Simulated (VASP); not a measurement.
AgCl:

```
Ag Cl
1.0
     3.91668    0.00000    0.19365
     0.00000    3.92125    0.00000
    -0.27301    0.00000    5.53753
Ag Cl
2 2
Cartesian
  0.9111 0.9803 1.4328
  2.7325 2.9409 4.2984
  2.8694 2.9409 1.5296
  0.7743 0.9803 4.2016
```

Program: VASP 6.6.1. Alike in all runs: task single point; no spin polarisation; cell as given; k mesh 6 × 6 × 6; cutoff (eV) 520.

Question: Order these runs on this cell by their pressure, lowest first.
A. level r2SCAN; potentials or basis VASP PAW PBE potentials, release 64 (Ag, Cl); smearing gaussian 0.01 eV
B. level PBE; potentials or basis VASP PAW PBE potentials, release 64 (Ag, Cl); smearing fermi-dirac 0.02 eV
C. level LDA; potentials or basis VASP PAW LDA potentials, release 64 (Ag, Cl); smearing gaussian 0.01 eV

Answer: C (-5.6 GPa), A (-0.1 GPa), B (1.5 GPa).

Caveats: the PAW data sets were made with another functional, which shifts forces and pressure a little (at least some runs); the cell stands under tension (at least some runs).

Wall time of the runs with 4 atoms in the input: LDA single point, 74 s; PBE single point, 85 s; r2SCAN single point, 4.4 min. They ran on one MPI rank of Intel Xeon 6975P-C (Granite Rapids). Launch command: `mpirun -np 1 vasp_std > vasp.out`. This isn't a like-for-like benchmark. The hosts were shared with other jobs.
